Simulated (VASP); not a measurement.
# SnO2 (P4_2/mnm) in VASP: notebook

Runs on SnO2. Level: PBEsol. Tasks: single point.

Program: VASP 6.6.1. These are calculated values, not measurements. Logs are shortened: lines on timing, memory, paths and dates and some standing lists are left out, and cuts for length are marked.

## Step 1: The cell of the first run

Symmetry: P4_2/mnm, No. 136, tetragonal system. Conventional cell: a = 4.911 Å, b = 4.911 Å, c = 3.155 Å, α = 90.00°, β = 90.00°, γ = 90.00°. Sn (site symmetry mmm) has 6 O at 2.07 to 2.13 Å within 2.7 Å. O (site symmetry m2m) has 3 Sn at 2.07 to 2.13 Å and 1 O at 2.69 Å within 2.7 Å.

## Step 2: Single point, PBEsol (biaxial strain in the a-b plane: +3.0 %)

INCAR

```
PREC = Accurate
ENCUT = 520
EDIFF = 1E-6
ISMEAR = 0
SIGMA = 0.02
LREAL = False
LASPH = True
NELM = 60
ALGO = Normal
ISIF = 2
LWAVE = False
LCHARG = False
GGA = PS
NBANDS = 35
```

KPOINTS

```
Automatic mesh
0
Gamma
  6 6 8
```

POSCAR

```
SnO2
1.0
    4.9114933134      0.0000000000      0.0000000000
    0.0000000000      4.9114933134      0.0000000000
    0.0000000000      0.0000000000      3.1545727183
Sn O
2 4
Direct
    0.5000000000      0.5000000000      0.5000000000
    0.0000000000      0.0000000000      0.0000000000
    0.1936039354      0.8063960646      0.5000000000
    0.8063960646      0.1936039354      0.5000000000
    0.3063960646      0.3063960646      0.0000000000
    0.6936039354      0.6936039354      0.0000000000
```

Potentials or basis: VASP PAW PBE potentials, release 64 (Sn_d, O).

Started as:

```
cat potpaw_PBE.64/Sn_d/POTCAR potpaw_PBE.64/O/POTCAR > POTCAR
mpirun -np 1 vasp_std > vasp.out
```

OUTCAR:

```text
PREC = Accurate
   ENCUT = 520
   EDIFF = 1E-6
   ISMEAR = 0
   LREAL = False
   LASPH = True
   NELM = 60
   ISIF = 2
   GGA = PS

 ion  position               nearest neighbor table
   1  0.500  0.500  0.500-   5 2.07   6 2.07   5 2.07   6 2.07   3 2.13   4 2.13
   2  0.000  0.000  0.000-   3 2.07   4 2.07   3 2.07   4 2.07   5 2.13   6 2.13
   3  0.194  0.806  0.500-   2 2.07   2 2.07   1 2.13
   4  0.806  0.194  0.500-   2 2.07   2 2.07   1 2.13
   5  0.306  0.306  0.000-   1 2.07   1 2.07   2 2.13
   6  0.694  0.694  0.000-   1 2.07   1 2.07   2 2.13

  LATTYP: Found a simple tetragonal cell.
 ALAT       =     4.9114933134
 C/A-ratio  =     0.6422838263

  Lattice vectors:

 A1 = (   4.9114933134,   0.0000000000,   0.0000000000)
 A2 = (   0.0000000000,   4.9114933134,   0.0000000000)
 A3 = (   0.0000000000,   0.0000000000,   3.1545727183)

Analysis of symmetry for initial positions (statically):
=====================================================================
 Subroutine PRICEL returns:
 Original cell was already a primitive cell.

 Routine SETGRP: Setting up the symmetry group for a
 simple tetragonal supercell.

 Subroutine GETGRP returns: Found 16 space group operations
 (whereof  8 operations were pure point group operations)
 out of a pool of 16 trial point group operations.

The static configuration has the point symmetry D_2h.
 The point group associated with its full space group is D_4h.

Analysis of symmetry for dynamics (positions and initial velocities):
=====================================================================
 Subroutine PRICEL returns:
 Original cell was already a primitive cell.

 Routine SETGRP: Setting up the symmetry group for a
 simple tetragonal supercell.

 Subroutine GETGRP returns: Found 16 space group operations
 (whereof  8 operations were pure point group operations)
 out of a pool of 16 trial point group operations.

The dynamic configuration has the point symmetry D_2h.
 The point group associated with its full space group is D_4h.

 Subroutine INISYM returns: Found 16 space group operations
 (whereof  8 operations are pure point group operations),
 and found     1 'primitive' translations

----------------------------------------------------------------------------------------

                                     Primitive cell

  volume of cell :      76.0970

  direct lattice vectors                    reciprocal lattice vectors
     4.911493313  0.000000000  0.000000000     0.203604064  0.000000000  0.000000000
     0.000000000  4.911493313  0.000000000     0.000000000  0.203604064  0.000000000
     0.000000000  0.000000000  3.154572718     0.000000000  0.000000000  0.317000142

  length of vectors
     4.911493313  4.911493313  3.154572718     0.203604064  0.203604064  0.317000142

  position of ions in fractional coordinates (direct lattice)
     0.500000000  0.500000000  0.500000000
     0.000000000  0.000000000  0.000000000
     0.193603935  0.806396065  0.500000000
     0.806396065  0.193603935  0.500000000
     0.306396065  0.306396065  0.000000000
     0.693603935  0.693603935  0.000000000

  ion indices of the primitive-cell ions
   primitive index   ion index
                 1           1
                 2           2
                 3           3
                 4           4
                 5           5
                 6           6

----------------------------------------------------------------------------------------

 KPOINTS: Automatic mesh

Automatic generation of k-mesh.
 Grid dimensions read from file:
 generate k-points for:    6    6    8

 Generating k-lattice:

  Cartesian coordinates                     Fractional coordinates (reciprocal lattice)
     0.033934011  0.000000000  0.000000000     0.166666667  0.000000000  0.000000000
     0.000000000  0.033934011  0.000000000     0.000000000  0.166666667  0.000000000
     0.000000000  0.000000000  0.039625018     0.000000000  0.000000000  0.125000000

  Length of vectors
     0.033934011  0.033934011  0.039625018

  Shift w.r.t. Gamma in fractional coordinates (k-lattice)
     0.000000000  0.000000000  0.000000000

 Subroutine IBZKPT returns following result:
 ===========================================

 Found     50 irreducible k-points:

 Following reciprocal coordinates:
            Coordinates               Weight
  0.000000  0.000000  0.000000      1.000000
  0.166667  0.000000  0.000000      4.000000
  0.333333  0.000000  0.000000      4.000000
  0.500000  0.000000  0.000000      2.000000
  0.166667  0.166667  0.000000      4.000000
  0.333333  0.166667  0.000000      8.000000
[... 16 lines left out ...]
  0.333333  0.000000  0.250000      8.000000
  0.500000  0.000000  0.250000      4.000000
 [... further k-points ...]
   k-points           NKPTS =     50   k-points in BZ     NKDIM =     50   number of bands    NBANDS=     35
   number of dos      NEDOS =    301   number of ions     NIONS =      6
   total plane-waves  NPLWV =  38400
   dimension x,y,z NGX =    40 NGY =   40 NGZ =   24
   dimension x,y,z NGXF=    80 NGYF=   80 NGZF=   48
   ions per type =               2   4
   NGX,Y,Z   is equivalent  to a cutoff of  13.54, 13.54, 12.65 a.u.
   NGXF,Y,Z  is equivalent  to a cutoff of  27.08, 27.08, 25.30 a.u.
 SYSTEM =  unknown system
   PREC   = accura    normal or accurate (medium, high low for compatibility)
   ISTART =      0    job   : 0-new  1-cont  2-samecut
   ICHARG =      2    charge: 1-file 2-atom 10-const
   ISPIN  =      1    spin polarized calculation?
   LNONCOLLINEAR =      F non collinear calculations
   LSORBIT =      F    spin-orbit coupling
   LASPH  =      T    aspherical Exc in radial PAW
   ENCUT  =  520.0 eV  38.22 Ry    6.18 a.u.   9.13  9.13  5.87*2*pi/ulx,y,z
   NELM   =     60;   NELMIN=  2; NELMDL= -5     # of ELM steps
   EDIFF  = 0.1E-05   stopping-criterion for ELM
   LREAL  =      F    real-space projection
   EDIFFG = 0.1E-04   stopping-criterion for IOM
   NSW    =      0    number of steps for IOM
   IBRION =     -1    ionic relax: 0-MD 1-quasi-New 2-CG
   NFREE  =      0    steps in history (QN), initial steepest desc. (CG)
   ISIF   =      2    stress and relaxation
   ISYM   =      2    0-nonsym 1-usesym 2-fastsym
   POTIM  = 0.5000    time-step for ionic-motion
   TEBEG  =    0.0;   TEEND  =   0.0 temperature during run
   PSTRESS=    0.0 pullay stress
   NELECT =      52.0000    total number of electrons
   NUPDOWN=      -1.0000    fix difference up-down
   EMIN   =  10.00;   EMAX   =-10.00  energy-range for DOS
   EFERMI =   0.00;   METHOD = LEGACY
   ISMEAR =     0;   SIGMA  =   0.02  broadening in eV -4-tet -1-fermi 0-gaus
   EFERMI_NEDOS =   21; number of points for ismear=-14 and -15
   IALGO  =     38    algorithm
   IMIX   =      4    mixing-type and parameters
     AMIX     =   0.40;   BMIX     =  1.00
     AMIX_MAG =   1.60;   BMIX_MAG =  1.00
  volume/ion in A,a.u.               =      12.68        85.59
  Fermi-wavevector in a.u.,A,eV,Ry     =   1.441961  2.724910 28.289919  2.079250
  Thomas-Fermi vector in A             =   2.560534
   LORBIT       =      0    0 simple, 1 ext, 2 COOP (PROOUT), +10 PAW based schemes
   GGA     = PS    functional components
   LHFCALC =     F    Hartree Fock is set to
   AEXX    =    0.0000 exact exchange contribution
   IVDW    =     0    specifies the selected vdW correction
   LEPSILON=     F    determine dielectric tensor
   LRPA    =     F    only Hartree local field effects (RPA)
 non-spin polarized calculation
 Gauss-broadening in eV      SIGMA  =   0.02
  energy-cutoff  :      520.00
  volume of cell :       76.10
 maximum number of plane-waves:      2092
 NGX is ok and might be reduce to    40

 number of electron      51.9999999 magnetization

 Free energy of the ion-electron system (eV)
  ---------------------------------------------------
  ext. energy  EPLUGINS =         0.00000000
  ---------------------------------------------------
  free energy    TOTEN  =       -39.57098028 eV

  energy without entropy =      -39.57098028  energy(sigma->0) =      -39.57098028

 E-fermi :   5.3886     XC(G=0): -11.1869

 val. band max:        5.2902676234   @ k =   0.0000   0.0000   0.0000
 cond. band min:       5.9480257548   @ k =   0.0000   0.0000   0.0000
 fundamental gap:      0.6577581314
 Fermi energy:         5.3885842989

 k-point     1 :       0.0000    0.0000    0.0000
  band No.  band energies     occupation
      1     -15.6893      2.00000
      2     -15.0962      2.00000
      3     -14.8021      2.00000
      4     -14.7703      2.00000
      5     -14.7703      2.00000
      6     -14.6748      2.00000
[... 27 lines left out ...]
     34      16.2859      0.00000
     35      17.2191      0.00000

 k-point     2 :       0.1667    0.0000    0.0000
  band No.  band energies     occupation
      1     -15.6547      2.00000
      2     -15.1345      2.00000
      3     -14.8000      2.00000
      4     -14.7690      2.00000
      5     -14.7690      2.00000
      6     -14.6988      2.00000
[... 27 lines left out ...]
     34      16.3778      0.00000
     35      17.2226      0.00000

 k-point     3 :       0.3333    0.0000    0.0000
  band No.  band energies     occupation
      1     -15.5556      2.00000
      2     -15.2496      2.00000
      3     -14.7932      2.00000
      4     -14.7664      2.00000
      5     -14.7663      2.00000
      6     -14.7477      2.00000
[... 27 lines left out ...]
     34      16.7738      0.00000
     35      17.1927      0.00000

 k-point     4 :       0.5000    0.0000    0.0000
  band No.  band energies     occupation
      1     -15.4084      2.00000
      2     -15.4084      2.00000
      3     -14.7783      2.00000
      4     -14.7783      2.00000
      5     -14.7649      2.00000
      6     -14.7649      2.00000
[... 27 lines left out ...]
     34      17.1017      0.00000
     35      17.5147      0.00000

 k-point     5 :       0.1667    0.1667    0.0000
  band No.  band energies     occupation
      1     -15.6272      2.00000
      2     -15.1738      2.00000
      3     -14.7977      2.00000
      4     -14.7707      2.00000
      5     -14.7661      2.00000
      6     -14.7191      2.00000
[... 638 lines left out ...]
 k-point    22 :       0.1667    0.0000    0.2500
  band No.  band energies     occupation
      1     -15.4291      2.00000
      2     -15.2499      2.00000
      3     -15.1661      2.00000
      4     -14.8447      2.00000
      5     -14.6986      2.00000
      6     -14.6786      2.00000
[... 27 lines left out ...]
     34      16.5456      0.00000
     35      16.9983      0.00000

 k-point    23 :       0.3333    0.0000    0.2500
  band No.  band energies     occupation
      1     -15.4297      2.00000
      2     -15.3295      2.00000
      3     -15.0690      2.00000
      4     -14.8811      2.00000
      5     -14.6966      2.00000
      6     -14.6850      2.00000
[... 27 lines left out ...]
     34      16.7807      0.00000
     35      17.1987      0.00000

 k-point    24 :       0.5000    0.0000    0.2500
  band No.  band energies     occupation
      1     -15.3966      2.00000
      2     -15.3966      2.00000
      3     -14.9627      2.00000
      4     -14.9627      2.00000
      5     -14.6920      2.00000
      6     -14.6920      2.00000
[... 27 lines left out ...]
     34      16.9000      0.00000
     35      17.3859      0.00000

 [... further k-points ...]

------------------------ aborting loop because EDIFF is reached ----------------------------------------

  FORCE on cell =-STRESS in cart. coord.  units (eV):
  Direction    XX          YY          ZZ          XY          YZ          ZX
  --------------------------------------------------------------------------------------
  -------------------------------------------------------------------------------------
  Total       -3.5632884     -3.5632884      0.1074172      0.0000000      0.0000000      0.0000000
  in kB      -75.0229087    -75.0229087      2.2616059      0.0000000      0.0000000      0.0000000
  external PRESSURE =     -49.2614038 kB  Pullay stress =       0.0000000 kB

 VOLUME and BASIS-vectors are now :
 -----------------------------------------------------------------------------
  energy-cutoff  :      520.00
  volume of cell :       76.10
      direct lattice vectors                 reciprocal lattice vectors
     4.911493313  0.000000000  0.000000000     0.203604064  0.000000000  0.000000000
     0.000000000  4.911493313  0.000000000     0.000000000  0.203604064  0.000000000
     0.000000000  0.000000000  3.154572718     0.000000000  0.000000000  0.317000142

 POSITION                                       TOTAL-FORCE (eV/Angst)
 -----------------------------------------------------------------------------------
      2.45575      2.45575      1.57729         0.000000      0.000000      0.000000
      0.00000      0.00000      0.00000         0.000000      0.000000      0.000000
      0.95088      3.96061      1.57729        -0.031225      0.031225      0.000000
      3.96061      0.95088      1.57729         0.031225     -0.031225     -0.000000
      1.50486      1.50486      0.00000         0.031225      0.031225      0.000000
      3.40663      3.40663      0.00000        -0.031225     -0.031225     -0.000000
 -----------------------------------------------------------------------------------
    total drift:                                0.000000     -0.000000     -0.000000

  FREE ENERGIE OF THE ION-ELECTRON SYSTEM (eV)
  ---------------------------------------------------
  free  energy   TOTEN  =       -39.5709802773 eV

  energy  without entropy=      -39.5709802773  energy(sigma->0) =      -39.57098028
```

Run time: 58 s. Hardware: 1 thread of AMD EPYC 9R45 (Zen 5), shared host; peak memory 0.22 GiB.

What came out:

- Free energy: -39.5710 eV
- Pressure: -4.9 GPa
- Largest force: 0.044 eV/Å
- Band gap on the k mesh: 0.66 eV

Forces in eV/Å, atoms in the order of the input:
```
Sn   0.000  0.000  0.000
Sn   0.000  0.000  0.000
O   -0.031  0.031  0.000
O    0.031 -0.031  0.000
O    0.031  0.031  0.000
O   -0.031 -0.031  0.000
```

Caveat: the cell differs from its parent crystal (biaxial strain in the a-b plane: +3.0 %); the stress differs along the axes, from -8 to 0 GPa; semilocal functionals underestimate gaps, and a narrow one can read as zero; the PAW data sets were made with another functional, which shifts forces and pressure a little; spin-orbit coupling is left out, which moves the levels of the heavy elements.

## Step 3: Single point, PBEsol

INCAR

```
SYSTEM = SnO2
PREC     = Accurate       ! precision mode
ENCUT    = 520            ! plane-wave cutoff, eV
EDIFF    = 1E-6           ! SCF threshold, eV
ISMEAR   = 0              ! smearing method
SIGMA    = 0.02           ! smearing width, eV
LREAL    = .False.        ! projectors in reciprocal space
LASPH    = .True.         ! aspherical terms in the spheres
NELM     = 80             ! most SCF steps
ALGO     = Normal         ! electronic algorithm
ISIF     = 2              ! what is computed and relaxed
LWAVE    = .False.        ! write WAVECAR
LCHARG   = .False.        ! write CHGCAR
GGA      = PS             ! functional
NBANDS   = 35             ! bands
```

KPOINTS

```
regular mesh
0
Gamma
  6 6 8
  0 0 0
```

POSCAR

```
SnO2
1.0
    4.9114933134      0.0000000000      0.0000000000
    0.0000000000      4.9114933134      0.0000000000
    0.0000000000      0.0000000000      3.1519808482
Sn O
2 4
Direct
    0.5000000000      0.5000000000      0.5000000000
    0.0000000000      0.0000000000      0.0000000000
    0.1930842408      0.8069157592      0.5000000000
    0.8069157592      0.1930842408      0.5000000000
    0.3069157592      0.3069157592      0.0000000000
    0.6930842408      0.6930842408      0.0000000000
```

Potentials or basis: VASP PAW PBE potentials, release 64 (Sn_d, O).

Started as:

```
cat potpaw_PBE.64/Sn_d/POTCAR potpaw_PBE.64/O/POTCAR > POTCAR
mpirun -np 1 vasp_std > vasp.out
```

OUTCAR:

```text
SYSTEM = SnO2
   PREC = Accurate
   ENCUT = 520
   EDIFF = 1E-6
   ISMEAR = 0
   LREAL = .False.
   LASPH = .True.
   NELM = 80
   ISIF = 2
   GGA = PS

 ion  position               nearest neighbor table
   1  0.500  0.500  0.500-   5 2.07   6 2.07   5 2.07   6 2.07   3 2.13   4 2.13
   2  0.000  0.000  0.000-   3 2.07   4 2.07   3 2.07   4 2.07   5 2.13   6 2.13
   3  0.193  0.807  0.500-   2 2.07   2 2.07   1 2.13
   4  0.807  0.193  0.500-   2 2.07   2 2.07   1 2.13
   5  0.307  0.307  0.000-   1 2.07   1 2.07   2 2.13
   6  0.693  0.693  0.000-   1 2.07   1 2.07   2 2.13

  LATTYP: Found a simple tetragonal cell.
 ALAT       =     4.9114933134
 C/A-ratio  =     0.6417561110

  Lattice vectors:

 A1 = (   4.9114933134,   0.0000000000,   0.0000000000)
 A2 = (   0.0000000000,   4.9114933134,   0.0000000000)
 A3 = (   0.0000000000,   0.0000000000,   3.1519808482)

Analysis of symmetry for initial positions (statically):
=====================================================================
 Subroutine PRICEL returns:
 Original cell was already a primitive cell.

[... 183 lines left out ...]
 cond. band min:       5.9825878556   @ k =   0.0000   0.0000   0.0000
 fundamental gap:      0.6868504150
 Fermi energy:         5.4015835011

 k-point     1 :       0.0000    0.0000    0.0000
  band No.  band energies     occupation
      1     -15.6820      2.00000
      2     -15.0931      2.00000
      3     -14.7872      2.00000
      4     -14.7575      2.00000
      5     -14.7575      2.00000
      6     -14.6615      2.00000
[... 901 lines left out ...]
     34      16.9383      0.00000
     35      17.3938      0.00000

 [... further k-points ...]

------------------------ aborting loop because EDIFF is reached ----------------------------------------

  FORCE on cell =-STRESS in cart. coord.  units (eV):
  Direction    XX          YY          ZZ          XY          YZ          ZX
  --------------------------------------------------------------------------------------
  -------------------------------------------------------------------------------------
  Total       -3.4414272     -3.4414272      0.3691979     -0.0000000      0.0000000      0.0000000
  in kB      -72.5167758    -72.5167758      7.7796334     -0.0000000      0.0000000      0.0000000
  external PRESSURE =     -45.7513061 kB  Pullay stress =       0.0000000 kB

 VOLUME and BASIS-vectors are now :
 -----------------------------------------------------------------------------
  energy-cutoff  :      520.00
  volume of cell :       76.03
      direct lattice vectors                 reciprocal lattice vectors
     4.911493313  0.000000000  0.000000000     0.203604064  0.000000000  0.000000000
     0.000000000  4.911493313  0.000000000     0.000000000  0.203604064  0.000000000
     0.000000000  0.000000000  3.151980848     0.000000000  0.000000000  0.317260811

 POSITION                                       TOTAL-FORCE (eV/Angst)
 -----------------------------------------------------------------------------------
      2.45575      2.45575      1.57599         0.000000     -0.000000      0.000000
      0.00000      0.00000      0.00000         0.000000     -0.000000      0.000000
      0.94833      3.96316      1.57599         0.020664     -0.020664      0.000000
      3.96316      0.94833      1.57599        -0.020664      0.020664     -0.000000
      1.50741      1.50741      0.00000        -0.020664     -0.020664      0.000000
      3.40408      3.40408      0.00000         0.020664      0.020664     -0.000000
 -----------------------------------------------------------------------------------
    total drift:                                0.000000      0.000000     -0.000000

  FREE ENERGIE OF THE ION-ELECTRON SYSTEM (eV)
  ---------------------------------------------------
  free  energy   TOTEN  =       -39.5707708964 eV

  energy  without entropy=      -39.5707708964  energy(sigma->0) =      -39.57077090
```

Wall time 55 s (1 thread of AMD EPYC 9R45 (Zen 5), shared host); peak memory 0.22 GiB.

Results:

```yaml
Free_energy: -39.5708 eV
Pressure: -4.6 GPa
Largest_force: 0.029 eV/Å
Band_gap_on_the_k_mesh: 0.69 eV
```

Forces in eV/Å, atoms in the order of the input:
```
Sn   0.000  0.000  0.000
Sn   0.000  0.000  0.000
O    0.021 -0.021  0.000
O   -0.021  0.021  0.000
O   -0.021 -0.021  0.000
O    0.021  0.021  0.000
```

Stress tensor (GPa, compression positive):
```
-7.25  0.00  0.00
 0.00 -7.25  0.00
 0.00  0.00  0.78
```

Caveat: the stress differs along the axes, from -7 to 1 GPa; semilocal functionals underestimate gaps, and a narrow one can read as zero; the PAW data sets were made with another functional, which shifts forces and pressure a little; spin-orbit coupling is left out, which moves the levels of the heavy elements.

[end of part 1 of 2]
